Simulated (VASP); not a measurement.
# Si4Ge3 (F-43m) in VASP: single point with PBE

Aim: the single point of Si4Ge3 with PBE.

All numbers are computed with VASP 6.6.1; they aren't measurements. Logs are shortened: lines on timing, memory, paths and dates and some standing lists are left out, and cuts for length are marked.

## (1) The cell of the first run

The structure is cubic, space group F-43m (No. 216). The conventional cell has a = 8.635 Å, b = 8.635 Å, c = 8.635 Å, α = 90.00°, β = 90.00°, γ = 90.00°. Within 3.0 Å of Si (site symmetry 3m) lie 1 Ge at 2.30 Å and 3 Si at 2.35 Å. Within 3.0 Å of Ge (site symmetry -43m) lie 4 Si at 2.30 Å. Within 4.8 Å of Ge (site symmetry -43m) lie 12 Si at 3.68 Å and 8 Ge at 3.74 Å. Within 4.6 Å of Ge (site symmetry -43m) lie 12 Si at 3.53 Å and 10 Ge at 3.74 to 4.32 Å.

The cell was generated, and may not be a known phase.

## (2) Single point, PBE

Input file INCAR:

```
SYSTEM = Si4Ge3
ALGO = Normal
EDIFF = 1E-6
ENCUT = 500
GGA = PE
GGA_COMPAT = .False.
ISIF = 2
ISMEAR = 0
LASPH = .True.
LCHARG = .True.
LELF = .True.
LREAL = .False.
LVHAR = .True.
LWAVE = .False.
NBANDS = 38
NELM = 120
PREC = Accurate
SIGMA = 0.2
```

Input file KPOINTS:

```
k-points
0
Gamma
  4 4 4
  0 0 0
```

Input file POSCAR:

```
Si4Ge3
1.0
    0.0000000000      4.3177365180      4.3177365180
    4.3177365180      0.0000000000      4.3177365180
    4.3177365180      4.3177365180      0.0000000000
Si Ge
4 3
Direct
    0.4039852670      0.4039852670      0.4039852670
    0.4039852670      0.4039852670      0.7880441989
    0.4039852670      0.7880441989      0.4039852670
    0.7880441989      0.4039852670      0.4039852670
    0.2500000000      0.2500000000      0.2500000000
    0.0000000000      0.0000000000      0.0000000000
    0.7500000000      0.7500000000      0.7500000000
```

Potentials or basis: VASP PAW PBE potentials, release 64 (Si, Ge_d).

The run is started by

```bash
$ cat potpaw_PBE.64/Si/POTCAR potpaw_PBE.64/Ge_d/POTCAR > POTCAR
$ mpirun -np 1 vasp_std > vasp.out
```

OUTCAR:

```text
SYSTEM = Si4Ge3
   EDIFF = 1E-6
   ENCUT = 500
   GGA = PE
   ISIF = 2
   ISMEAR = 0
   LASPH = .True.
   LREAL = .False.
   NELM = 120
   PREC = Accurate

 ion  position               nearest neighbor table
   1  0.404  0.404  0.404-   5 2.30   3 2.35   4 2.35   2 2.35
   2  0.404  0.404  0.788-   5 2.30   3 2.35   4 2.35   1 2.35
   3  0.404  0.788  0.404-   5 2.30   2 2.35   4 2.35   1 2.35
   4  0.788  0.404  0.404-   5 2.30   2 2.35   3 2.35   1 2.35
   5  0.250  0.250  0.250-   1 2.30   2 2.30   3 2.30   4 2.30
   6  0.000  0.000  0.000-
   7  0.750  0.750  0.750-

  LATTYP: Found a face centered cubic cell.
 ALAT       =     8.6354730360

  Lattice vectors:

 A1 = (   0.0000000000,   4.3177365180,   4.3177365180)
 A2 = (   4.3177365180,   0.0000000000,   4.3177365180)
 A3 = (   4.3177365180,   4.3177365180,   0.0000000000)

Analysis of symmetry for initial positions (statically):
=====================================================================
 Subroutine PRICEL returns:
 Original cell was already a primitive cell.

 Routine SETGRP: Setting up the symmetry group for a
 face centered cubic supercell.

 Subroutine GETGRP returns: Found 24 space group operations
 (whereof 24 operations were pure point group operations)
 out of a pool of 48 trial point group operations.

The static configuration has the point symmetry T_d .

Analysis of symmetry for dynamics (positions and initial velocities):
=====================================================================
 Subroutine PRICEL returns:
 Original cell was already a primitive cell.

 Routine SETGRP: Setting up the symmetry group for a
 face centered cubic supercell.

 Subroutine GETGRP returns: Found 24 space group operations
 (whereof 24 operations were pure point group operations)
 out of a pool of 48 trial point group operations.

The dynamic configuration has the point symmetry T_d .

 Subroutine INISYM returns: Found 24 space group operations
 (whereof 24 operations are pure point group operations),
 and found     1 'primitive' translations

----------------------------------------------------------------------------------------

                                     Primitive cell

  volume of cell :     160.9898

  direct lattice vectors                    reciprocal lattice vectors
     0.000000000  4.317736518  4.317736518    -0.115801415  0.115801415  0.115801415
     4.317736518  0.000000000  4.317736518     0.115801415 -0.115801415  0.115801415
     4.317736518  4.317736518  0.000000000     0.115801415  0.115801415 -0.115801415

  length of vectors
     6.106201543  6.106201543  6.106201543     0.200573935  0.200573935  0.200573935

  position of ions in fractional coordinates (direct lattice)
     0.403985267  0.403985267  0.403985267
     0.403985267  0.403985267  0.788044199
     0.403985267  0.788044199  0.403985267
     0.788044199  0.403985267  0.403985267
     0.250000000  0.250000000  0.250000000
     0.000000000  0.000000000  0.000000000
     0.750000000  0.750000000  0.750000000

  ion indices of the primitive-cell ions
   primitive index   ion index
                 1           1
                 2           2
                 3           3
                 4           4
                 5           5
                 6           6
                 7           7

----------------------------------------------------------------------------------------

 KPOINTS: k-points

Automatic generation of k-mesh.
 Grid dimensions read from file:
 generate k-points for:    4    4    4

 Generating k-lattice:

  Cartesian coordinates                     Fractional coordinates (reciprocal lattice)
    -0.028950354  0.028950354  0.028950354     0.250000000  0.000000000  0.000000000
     0.028950354 -0.028950354  0.028950354     0.000000000  0.250000000  0.000000000
     0.028950354  0.028950354 -0.028950354     0.000000000  0.000000000  0.250000000

  Length of vectors
     0.050143484  0.050143484  0.050143484

  Shift w.r.t. Gamma in fractional coordinates (k-lattice)
     0.000000000  0.000000000  0.000000000

 Subroutine IBZKPT returns following result:
 ===========================================

 Found      8 irreducible k-points:

 Following reciprocal coordinates:
            Coordinates               Weight
  0.000000  0.000000  0.000000      1.000000
  0.250000  0.000000  0.000000      8.000000
  0.500000  0.000000  0.000000      4.000000
  0.250000  0.250000  0.000000      6.000000
  0.500000  0.250000  0.000000     24.000000
 -0.250000  0.250000  0.000000     12.000000
  0.500000  0.500000  0.000000      3.000000
 -0.250000  0.500000  0.250000      6.000000
   k-points           NKPTS =      8   k-points in BZ     NKDIM =      8   number of bands    NBANDS=     38
   number of dos      NEDOS =    301   number of ions     NIONS =      7
   total plane-waves  NPLWV = 110592
   dimension x,y,z NGX =    48 NGY =   48 NGZ =   48
   dimension x,y,z NGXF=    96 NGYF=   96 NGZF=   96
   ions per type =               4   3
   NGX,Y,Z   is equivalent  to a cutoff of  13.07, 13.07, 13.07 a.u.
   NGXF,Y,Z  is equivalent  to a cutoff of  26.14, 26.14, 26.14 a.u.
 SYSTEM =  Si4Ge3
   PREC   = accura    normal or accurate (medium, high low for compatibility)
   ISTART =      0    job   : 0-new  1-cont  2-samecut
   ICHARG =      2    charge: 1-file 2-atom 10-const
   ISPIN  =      1    spin polarized calculation?
   LNONCOLLINEAR =      F non collinear calculations
   LSORBIT =      F    spin-orbit coupling
   LASPH  =      T    aspherical Exc in radial PAW
   ENCUT  =  500.0 eV  36.75 Ry    6.06 a.u.  11.13 11.13 11.13*2*pi/ulx,y,z
   NELM   =    120;   NELMIN=  2; NELMDL= -5     # of ELM steps
   EDIFF  = 0.1E-05   stopping-criterion for ELM
   LREAL  =      F    real-space projection
   EDIFFG = 0.1E-04   stopping-criterion for IOM
   NSW    =      0    number of steps for IOM
   IBRION =     -1    ionic relax: 0-MD 1-quasi-New 2-CG
   NFREE  =      0    steps in history (QN), initial steepest desc. (CG)
   ISIF   =      2    stress and relaxation
   ISYM   =      2    0-nonsym 1-usesym 2-fastsym
   POTIM  = 0.5000    time-step for ionic-motion
   TEBEG  =    0.0;   TEEND  =   0.0 temperature during run
   PSTRESS=    0.0 pullay stress
   NELECT =      58.0000    total number of electrons
   NUPDOWN=      -1.0000    fix difference up-down
   EMIN   =  10.00;   EMAX   =-10.00  energy-range for DOS
   EFERMI =   0.00;   METHOD = LEGACY
   ISMEAR =     0;   SIGMA  =   0.20  broadening in eV -4-tet -1-fermi 0-gaus
   EFERMI_NEDOS =   21; number of points for ismear=-14 and -15
   IALGO  =     38    algorithm
   IMIX   =      4    mixing-type and parameters
     AMIX     =   0.40;   BMIX     =  1.00
     AMIX_MAG =   1.60;   BMIX_MAG =  1.00
  volume/ion in A,a.u.               =      23.00       155.20
  Fermi-wavevector in a.u.,A,eV,Ry     =   1.164889  2.201322 18.462661  1.356967
  Thomas-Fermi vector in A             =   2.301422
   LORBIT       =      0    0 simple, 1 ext, 2 COOP (PROOUT), +10 PAW based schemes
   GGA     = PE    functional components
   LHFCALC =     F    Hartree Fock is set to
   AEXX    =    0.0000 exact exchange contribution
   IVDW    =     0    specifies the selected vdW correction
   LEPSILON=     F    determine dielectric tensor
   LRPA    =     F    only Hartree local field effects (RPA)
 non-spin polarized calculation
 Gauss-broadening in eV      SIGMA  =   0.20
  energy-cutoff  :      500.00
  volume of cell :      160.99
 maximum number of plane-waves:      4128
 NGX is ok and might be reduce to    48

 number of electron      58.0000026 magnetization

 Free energy of the ion-electron system (eV)
  ---------------------------------------------------
  ext. energy  EPLUGINS =         0.00000000
  ---------------------------------------------------
  free energy    TOTEN  =       -28.82055309 eV

  energy without entropy =      -28.74428395  energy(sigma->0) =      -28.78241852

 E-fermi :   5.0428     XC(G=0):  -9.5322

 val. band max:        4.8564433869   @ k =   0.5000   0.2500   0.0000
 cond. band min:       5.0631384478   @ k =  -0.2500   0.5000   0.2500
 fundamental gap:      0.2066950609
 Fermi energy:         5.0428422769

 k-point     1 :       0.0000    0.0000    0.0000
  band No.  band energies     occupation
      1     -20.3016      2.00000
      2     -20.3016      2.00000
      3     -20.3016      2.00000
      4     -20.3004      2.00000
      5     -20.3004      2.00000
      6     -20.1677      2.00000
[... 30 lines left out ...]
     37       9.5090      0.00000
     38       9.9554      0.00000

 k-point     2 :       0.2500    0.0000    0.0000
  band No.  band energies     occupation
      1     -20.3017      2.00000
      2     -20.3017      2.00000
      3     -20.3017      2.00000
      4     -20.3005      2.00000
      5     -20.3005      2.00000
      6     -20.1678      2.00000
[... 30 lines left out ...]
     37       8.2786      0.00000
     38       9.5689      0.00000

 k-point     3 :       0.5000    0.0000    0.0000
  band No.  band energies     occupation
      1     -20.3017      2.00000
      2     -20.3017      2.00000
      3     -20.3016      2.00000
      4     -20.3005      2.00000
      5     -20.3005      2.00000
      6     -20.1678      2.00000
[... 30 lines left out ...]
     37       8.2956      0.00000
     38       9.4112      0.00000

 k-point     4 :       0.2500    0.2500    0.0000
  band No.  band energies     occupation
      1     -20.3017      2.00000
      2     -20.3017      2.00000
      3     -20.3016      2.00000
      4     -20.3005      2.00000
      5     -20.3004      2.00000
      6     -20.1678      2.00000
[... 30 lines left out ...]
     37       8.4790      0.00000
     38       8.8748      0.00000

 k-point     5 :       0.5000    0.2500    0.0000
  band No.  band energies     occupation
      1     -20.3017      2.00000
      2     -20.3017      2.00000
      3     -20.3016      2.00000
      4     -20.3005      2.00000
      5     -20.3004      2.00000
      6     -20.1678      2.00000
[... 30 lines left out ...]
     37       7.9769      0.00000
     38       8.0447      0.00000

 k-point     6 :      -0.2500    0.2500    0.0000
  band No.  band energies     occupation
      1     -20.3017      2.00000
      2     -20.3017      2.00000
      3     -20.3017      2.00000
      4     -20.3005      2.00000
      5     -20.3005      2.00000
      6     -20.1678      2.00000
[... 30 lines left out ...]
     37       7.6360      0.00000
     38       8.7372      0.00000

 k-point     7 :       0.5000    0.5000    0.0000
  band No.  band energies     occupation
      1     -20.3017      2.00000
      2     -20.3017      2.00000
      3     -20.3016      2.00000
      4     -20.3005      2.00000
      5     -20.3004      2.00000
      6     -20.1679      2.00000
[... 30 lines left out ...]
     37       6.9692      0.00000
     38       9.1094      0.00000

 k-point     8 :      -0.2500    0.5000    0.2500
  band No.  band energies     occupation
      1     -20.3017      2.00000
      2     -20.3017      2.00000
      3     -20.3017      2.00000
      4     -20.3005      2.00000
      5     -20.3004      2.00000
      6     -20.1678      2.00000
[... 30 lines left out ...]
     37       7.4574      0.00000
     38       7.5282      0.00000

------------------------ aborting loop because EDIFF is reached ----------------------------------------

  FORCE on cell =-STRESS in cart. coord.  units (eV):
  Direction    XX          YY          ZZ          XY          YZ          ZX
  --------------------------------------------------------------------------------------
  -------------------------------------------------------------------------------------
  Total       -0.0812209     -0.0812209     -0.0812209      0.0000000      0.0000000      0.0000000
  in kB       -0.8083136     -0.8083136     -0.8083136      0.0000000      0.0000000      0.0000000
  external PRESSURE =      -0.8083136 kB  Pullay stress =       0.0000000 kB

 VOLUME and BASIS-vectors are now :
 -----------------------------------------------------------------------------
  energy-cutoff  :      500.00
  volume of cell :      160.99
      direct lattice vectors                 reciprocal lattice vectors
     0.000000000  4.317736518  4.317736518    -0.115801415  0.115801415  0.115801415
     4.317736518  0.000000000  4.317736518     0.115801415 -0.115801415  0.115801415
     4.317736518  4.317736518  0.000000000     0.115801415  0.115801415 -0.115801415

 POSITION                                       TOTAL-FORCE (eV/Angst)
 -----------------------------------------------------------------------------------
      3.48860      3.48860      3.48860        -0.054433     -0.054433     -0.054433
      5.14687      5.14687      3.48860         0.054433      0.054433     -0.054433
      5.14687      3.48860      5.14687         0.054433     -0.054433      0.054433
      3.48860      5.14687      5.14687        -0.054433      0.054433      0.054433
      2.15887      2.15887      2.15887         0.000000      0.000000      0.000000
      0.00000      0.00000      0.00000         0.000000      0.000000      0.000000
      6.47660      6.47660      6.47660         0.000000      0.000000      0.000000
 -----------------------------------------------------------------------------------
    total drift:                               -0.000000     -0.000000     -0.000000

  FREE ENERGIE OF THE ION-ELECTRON SYSTEM (eV)
  ---------------------------------------------------
  free  energy   TOTEN  =       -28.8205530944 eV

  energy  without entropy=      -28.7442839480  energy(sigma->0) =      -28.78241852
```

It took 56 s on 1 thread of Intel Xeon 8481C, shared host; peak memory 0.33 GiB.

What came out:

```
Free energy            : -28.8206 eV
Pressure               : -0.1 GPa
Largest force          : 0.094 eV/Å
Band gap on the k mesh : zero (bands 29 and 30 overlap by 1.46 eV)
```

Forces on the atoms (eV/Å):
```
Si  -0.054 -0.054 -0.054
Si   0.054  0.054 -0.054
Si   0.054 -0.054  0.054
Si  -0.054  0.054  0.054
Ge   0.000  0.000  0.000
Ge   0.000  0.000  0.000
Ge   0.000  0.000  0.000
```

Levels at points of the mesh, in eV from the Fermi level:
| k point | band 27 | band 28 | band 29 | band 30 | band 31 | band 32 |
| --- | --- | --- | --- | --- | --- | --- |
| (0.00, 0.00, 0.00) | -1.73 | -1.27 | -1.27 | -1.27 | 1.20 | 1.54 |
| (0.50, 0.00, 0.00) | -1.91 | -0.48 | -0.47 | -0.47 | 0.61 | 1.61 |
| (0.50, 0.50, 0.00) | -1.19 | -1.14 | -0.84 | 0.34 | 0.38 | 0.55 |

The gap in the log of VASP goes by the Fermi energy; the results here count the filled bands.